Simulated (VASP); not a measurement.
Be63C31 (a cell with a defect): single point with PBEsol

Be63C31 (a cell with a defect):

```
Be C
1.0
     8.62128    0.00000    0.00000
     0.00000    8.62128    0.00000
     0.00000    0.00000    8.62128
Be C
63 31
Direct
  0.37576 0.12527 0.12478
  0.37672 0.12414 0.62456
  0.37549 0.62429 0.12417
  0.87540 0.12368 0.12323
  0.86874 0.12998 0.63101
  0.87446 0.62419 0.12470
  0.87544 0.62272 0.62437
  0.12621 0.37468 0.12608
  0.12609 0.37687 0.62760
  0.12458 0.87449 0.12172
  0.13229 0.86642 0.62896
  0.62521 0.37435 0.12355
  0.62432 0.37522 0.62272
  0.62479 0.87335 0.12587
  0.62232 0.87301 0.62724
  0.13183 0.13222 0.36713
  0.12490 0.12267 0.87621
  0.12562 0.62584 0.37663
  0.12685 0.62151 0.87431
  0.62396 0.12226 0.37508
  0.62493 0.12649 0.87507
  0.62432 0.62136 0.37544
  0.62374 0.62728 0.87406
  0.12518 0.12426 0.12287
  0.13298 0.13181 0.63171
  0.12693 0.62420 0.12495
  0.14414 0.62252 0.62490
  0.62486 0.12515 0.12475
  0.62302 0.12387 0.62456
  0.62474 0.62400 0.12509
  0.60479 0.62302 0.62652
  0.37855 0.37551 0.37583
  0.37247 0.37499 0.87439
  0.37448 0.87396 0.37637
  0.37831 0.87204 0.87388
  0.87700 0.37593 0.37519
  0.87311 0.37462 0.87504
  0.86745 0.86769 0.36796
  0.87675 0.87452 0.87684
  0.37553 0.37517 0.12531
  0.37665 0.39607 0.62712
  0.37523 0.87291 0.12456
  0.37686 0.85727 0.62452
  0.87448 0.37486 0.12472
  0.87627 0.37640 0.62473
  0.87567 0.87472 0.12350
  0.86799 0.86691 0.63230
  0.37690 0.12441 0.37647
  0.37553 0.12509 0.87470
  0.37579 0.62430 0.39096
  0.37510 0.62380 0.85532
  0.87027 0.13028 0.36892
  0.87604 0.12418 0.87621
  0.87604 0.62293 0.37626
  0.87397 0.62392 0.87458
  0.12644 0.37730 0.37706
  0.12473 0.37328 0.87705
  0.12943 0.87121 0.36663
  0.12601 0.87425 0.87554
  0.62675 0.37294 0.37246
  0.62403 0.37565 0.87384
  0.62290 0.87378 0.37671
  0.62643 0.87484 0.87674
  0.99995 0.99975 0.00023
  0.99894 0.49876 0.00138
  0.00090 0.49942 0.50008
  0.50076 0.00065 0.00120
  0.50044 0.99898 0.49991
  0.50055 0.49908 0.99983
  0.50702 0.49262 0.49355
  0.24926 0.24748 0.00131
  0.24733 0.24690 0.49957
  0.24944 0.75019 0.99961
  0.24169 0.75817 0.49446
  0.75121 0.24845 0.00026
  0.75438 0.24532 0.49950
  0.75200 0.75040 0.00145
  0.75284 0.75243 0.49947
  0.24745 0.00075 0.25078
  0.24734 0.99957 0.74768
  0.24979 0.49949 0.25106
  0.24318 0.49256 0.75637
  0.75326 0.99965 0.25212
  0.75373 0.00022 0.74812
  0.75223 0.49886 0.24932
  0.75041 0.49912 0.74966
  0.00013 0.24693 0.25179
  0.99919 0.24536 0.74774
  0.99891 0.75262 0.25124
  0.00049 0.75209 0.74811
  0.50095 0.24745 0.24933
  0.50046 0.24947 0.74968
  0.50052 0.75014 0.25107
  0.50637 0.75595 0.75585
```

```
Program                : VASP 6.6.1
Task                   : single point
Functional             : PBEsol
Potentials or basis    : VASP PAW PBE potentials, release 64 (Be, C)
Cutoff                 : 520 eV
k mesh                 : 1 × 1 × 1, shifted
Occupations            : fermi-dirac, width 0.05 eV
Spin                   : collinear spin
Dipole correction      : no
Further INCAR settings : LREAL = Auto; ALGO = Normal; EDIFF = 1e-06; NBANDS = 182; ISYM = 0
```

```yaml
Pressure: 0.6 GPa
Largest_force: 0.081 eV/Å
Band_gap_on_the_k_mesh: 1.98 eV
Net_moment: 0.00 μB per cell
Valence_electrons_inside_the_program's_atomic_spheres: Be 1.30, 1.27, 1.26, 1.32, 1.28, 1.31, 1.29, 1.23, 1.21, 1.20, 1.33 (each value once); C 2.52, 2.49, 2.50, 2.53, 2.48, 2.54 (each value once)
```

Forces on the atoms (eV/Å):
```
Be  -0.019 -0.002  0.010
Be   0.017  0.029  0.012
Be   0.001  0.006  0.016
Be   0.033  0.040  0.008
Be   0.053  0.017  0.017
Be  -0.002 -0.004  0.015
Be   0.034  0.007  0.029
Be   0.004  0.006  0.009
Be   0.005  0.007 -0.002
Be   0.030  0.034  0.023
Be   0.020  0.066  0.043
Be   0.005  0.005  0.012
Be   0.023 -0.003  0.013
Be   0.014  0.004  0.007
Be   0.024  0.050  0.015
Be   0.015  0.024  0.055
Be   0.003  0.030  0.027
Be   0.027  0.004  0.025
Be   0.015 -0.008  0.002
Be   0.012  0.044  0.028
Be   0.010 -0.007  0.009
Be   0.000 -0.009 -0.008
Be   0.014 -0.011  0.019
Be  -0.004 -0.027 -0.002
Be  -0.030 -0.028 -0.048
Be  -0.010 -0.001 -0.018
Be  -0.040 -0.014 -0.029
Be  -0.005 -0.005 -0.013
Be  -0.002 -0.022  0.001
Be  -0.006  0.011 -0.006
Be  -0.041  0.004  0.009
Be  -0.006  0.010 -0.025
Be  -0.010  0.028  0.005
Be  -0.022  0.014  0.022
Be  -0.006  0.018  0.023
Be   0.020  0.007  0.021
Be   0.007  0.002  0.016
Be   0.026  0.043  0.017
Be   0.009  0.024  0.004
Be  -0.001 -0.008 -0.015
Be  -0.008 -0.022 -0.019
Be   0.007  0.004  0.001
Be   0.005 -0.047 -0.009
Be   0.003 -0.002 -0.006
Be  -0.032 -0.008 -0.021
Be  -0.019 -0.021 -0.023
Be  -0.009 -0.026 -0.052
Be   0.002 -0.048 -0.041
Be   0.000  0.015 -0.013
Be  -0.016 -0.009  0.060
Be   0.018  0.012 -0.030
Be  -0.008 -0.062 -0.006
Be  -0.036 -0.042 -0.015
Be  -0.019 -0.016 -0.022
Be   0.015  0.013 -0.003
Be  -0.037 -0.003 -0.031
Be  -0.009 -0.023 -0.012
Be  -0.064 -0.009 -0.006
Be  -0.025 -0.035 -0.004
Be   0.004 -0.010  0.013
Be  -0.003  0.001  0.002
Be  -0.018 -0.011 -0.016
Be  -0.012  0.000 -0.018
C    0.003  0.004 -0.010
C    0.003  0.010  0.004
C    0.000 -0.014 -0.011
C    0.009 -0.013  0.009
C   -0.007 -0.006  0.004
C   -0.009  0.001 -0.010
C    0.009  0.028  0.006
C    0.002  0.002  0.012
C    0.021  0.023  0.002
C    0.006 -0.013  0.002
C   -0.011  0.034 -0.035
C    0.001 -0.007 -0.009
C    0.021 -0.022 -0.021
C    0.010 -0.002  0.000
C   -0.027 -0.042  0.055
C   -0.025  0.009  0.016
C    0.022 -0.065  0.006
C   -0.004 -0.002  0.003
C    0.042  0.049 -0.010
C   -0.030  0.004 -0.029
C    0.029  0.024 -0.005
C    0.012 -0.009  0.004
C   -0.012  0.002 -0.015
C   -0.005 -0.016 -0.005
C   -0.017  0.015  0.022
C    0.025 -0.006 -0.026
C   -0.022  0.004 -0.020
C    0.005 -0.006  0.000
C    0.002 -0.020 -0.009
C   -0.020 -0.012 -0.014
C    0.014  0.006  0.009
```

Stress tensor (GPa, compression positive):
```
 0.57  0.20 -0.01
 0.20  0.58 -0.01
-0.01 -0.01  0.63
```

Levels at points of the mesh, in eV from the valence-band top:
Spin up:
```tsv
k point	band 121	band 122	band 123	band 124	band 125	band 126	band 127	band 128	band 129	band 130
(0.25, 0.25, 0.25)	-0.65	-0.57	-0.50	-0.05	-0.03	2.01	2.37	2.53	2.85	2.88
```
Spin down:
```tsv
k point	band 121	band 122	band 123	band 124	band 125	band 126	band 127	band 128	band 129	band 130
(0.25, 0.25, 0.25)	-0.65	-0.57	-0.50	-0.05	-0.03	2.01	2.37	2.53	2.85	2.88
```

Wall time 44 min on 1 thread of Intel(R) Xeon(R) Platinum 8259CL CPU @ 2.50GHz (Skylake/Cascade Lake) (shared host), peak memory 1.1 GiB.

Caveat: the PAW data sets were made with another functional, which shifts forces and pressure a little.
